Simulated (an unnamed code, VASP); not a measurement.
# Two plane-wave programs on SrSb2H

```
Sr Sb H
1.0
     3.93949    0.00000    0.00000
     0.00000    5.91169    0.00000
     0.00000    0.00000    6.42884
Sr Sb H
1 2 1
Cartesian
  1.9697 0.0000 0.0000
  1.9697 2.9558 3.2144
  1.9697 0.0000 3.2144
  0.0000 0.0000 3.2144
```

Alike in both runs: functional PBE; k mesh 12 × 8 × 8; occupations gaussian, width 0.1 eV; no spin polarisation.

The unnamed code relaxed the structure, and its values are those at the end. VASP's run is a single point on that final structure, the one shown.

```csv
,VASP,unnamed code
version,VASP 6.6.1,unnamed code
potentials or method,"VASP PAW PBE potentials, release 64 (Sr_sv, Sb, H)","scalar-relativistic, plane waves, PAW"
plane-wave cutoff (eV),520,420
valence electrons in the cell,21,41
```

```csv
,VASP,unnamed code,unnamed code less VASP
gap on the k mesh at the Fermi level (eV),none,none,-
pressure (GPa),0.0,0.0,-0.05
```

A gap of «none» marks a metal or a gap that the smearing closes. VASP's potentials hold 21 valence electrons a cell and the unnamed code's 41, so a difference there can come from the potentials and not from the codes.

Neither program's run includes spin-orbit coupling.

Cost of the runs:

|  | unnamed code | VASP |
| --- | --- | --- |
| wall time | 207 s | not given |
| run on | 1 thread | 1 core |
| processor | Arm Neoverse V1 | Intel Xeon 8259CL |
| launch command | `dft run input.yaml --threads 1 --pin off --max-ram 2048MiB --backend cpu --events-out ev --progress --plain --runs-dir out` | `mpirun -np 1 vasp_std > vasp.out` |

Each time is that of a single run on a shared host, so it is rough. The unnamed code's time covers its whole relaxation, of 5 steps. The unnamed code was a development build.
